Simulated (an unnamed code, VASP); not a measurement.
# MgRh: VASP beside the unnamed code

INCAR

```
SYSTEM = MgRh
ALGO = Normal ; EDIFF = 1E-6
ENCUT = 520 ; GGA = CA
ISIF = 2 ; ISMEAR = -1
LASPH = .True. ; LCHARG = .True.
LELF = .True. ; LREAL = .False.
LVHAR = .True. ; LWAVE = .False.
NBANDS = 16 ; NELM = 60
PREC = Accurate ; SIGMA = 0.05
```

KPOINTS

```
k-points
0
Gamma
  10 10 10
  0 0 0
```

File POSCAR:

```
MgRh
1.0
    3.0992000000      0.0000000000      0.0000000000
    0.0000000000      3.0992000000      0.0000000000
    0.0000000000      0.0000000000      3.0992000000
Mg Rh
1 1
Direct
   -0.0150000000     -0.0150000000     -0.0150000000
    0.5150000000      0.5150000000      0.5150000000
```

Input for the unnamed code:

```yaml
crystal:
  lattice:
    - [3.0992, 0.0, 0.0]
    - [0.0, 3.0992, 0.0]
    - [0.0, 0.0, 3.0992]
  atoms:
    - { symbol: Mg, position: [-0.015, -0.015, -0.015] }
    - { symbol: Rh, position: [0.515, 0.515, 0.515] }
kpoints:
  mp_grid: { grid: [10, 10, 10] }
scf:
  occupations: { method: fermi_dirac, width: 0.05 }
hamiltonian:
  xc: lda
  pseudopotentials: { kind: all_electron, lapw: { basis_error: 0.001 } }
output:
  forces: true
  stress: true
  eigenvalues: true
  populations: true
```

Change from the starting cell: shortest bond scaled by 0.94, LAPW.

Alike in both runs: task single point; functional LDA; k mesh 10 × 10 × 10; occupations fermi-dirac, width 0.05 eV; no spin polarisation.

```csv
,VASP,unnamed code
version,VASP 6.6.1,unnamed code
potentials or method,"VASP PAW LDA potentials, release 64 (Mg, Rh_pv), cutoff 520 eV","all-electron LAPW, scalar-relativistic"
```

VASP gave:

| Quantity | Value |
| --- | --- |
| pressure (GPa) | -5.5 |
| traceless stress, the component that is largest in VASP (GPa) | 0.79 |
| rms of the force components (eV/Å) | 0.514 |

Which values does the unnamed code return?

Pressure (GPa): -5.1; traceless stress, the component that is largest in VASP (GPa): 0.78; rms of the force components (eV/Å): 0.510.

LDA's correlation is that of Perdew and Zunger in VASP and of Perdew and Wang (1992) in the unnamed code. Atom by atom the forces differ by 0.003 eV/Å (rms over components). The unnamed code ran all-electron here, and VASP with PAW potentials.

How long it took:

- unnamed code: 16 s of wall time on 1 thread of an Intel Xeon Platinum 8488C (Sapphire Rapids), started by `dft run input.yaml --threads 1 --pin off --max-ram 2048MiB --backend cpu --events-out ev --progress --plain --runs-dir out`.

Each time is that of a single run on a shared host, so it is rough. A run may also have computed things that aren't shown. The unnamed code was a development build. These times show the scale of the cost.
